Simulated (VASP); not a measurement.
**P3N2: single point with PBE**

The system is P3N2.

```
CELL_PARAMETERS angstrom
2.76974 1.59911 5.04135
-2.76974 1.59911 5.04135
0.00000 -3.19823 5.04135
ATOMIC_POSITIONS crystal
P 0.05625 0.44375 0.75000
P 0.75000 0.05625 0.44375
P 0.44375 0.75000 0.05625
P 0.94375 0.55625 0.25000
P 0.25000 0.94375 0.55625
P 0.55625 0.25000 0.94375
N 0.85218 0.85218 0.85218
N 0.64782 0.64782 0.64782
N 0.14782 0.14782 0.14782
N 0.35218 0.35218 0.35218
```

- Program: VASP 6.6.1
- Task: single point
- Functional: PBE
- Potentials or basis: VASP PAW PBE potentials, release 64 (P, N)
- Cutoff: 520 eV
- k mesh: 6 × 6 × 6
- Occupations: gaussian, width 0.1 eV
- Spin: no spin polarisation
- Dipole correction: no
- Further INCAR settings: ALGO = Normal; EDIFF = 1e-06; NBANDS = 36

The pressure is -7.6 GPa, the largest force is 0.345 eV/Å and the band gap on the k mesh is zero (bands 25 and 26 overlap by 0.97 eV).

Forces in eV/Å, atoms in the order of the input:
```
P    0.345  0.000  0.000
P   -0.172  0.298  0.000
P   -0.172 -0.298  0.000
P   -0.345  0.000  0.000
P    0.172 -0.298  0.000
P    0.172  0.298  0.000
N    0.000  0.000 -0.287
N    0.000  0.000  0.287
N    0.000  0.000  0.287
N    0.000  0.000 -0.287
```

Levels at points of the mesh, in eV from the Fermi level:
```csv
k point,band 21,band 22,band 23,band 24,band 25,band 26,band 27,band 28,band 29,band 30
"(0.00, 0.00, 0.00)",-0.71,-0.43,0.11,0.49,0.49,0.91,0.91,1.51,1.51,1.56
"(0.50, 0.00, 0.00)",-2.17,-2.17,-1.35,-1.35,-0.46,-0.46,0.93,0.93,1.48,1.48
"(0.50, 0.50, 0.00)",-1.97,-0.98,-0.92,-0.47,-0.01,0.65,0.66,1.13,1.30,1.37
"(0.50, 0.50, 0.50)",-2.48,-2.48,-0.98,-0.98,-0.27,-0.27,-0.27,-0.27,2.90,2.90
```

Wall time 83 s on 1 thread of Intel(R) Xeon(R) 6975P-C (Granite Rapids) (shared host), peak memory 0.37 GiB.

Caveat: the cell stands under tension.
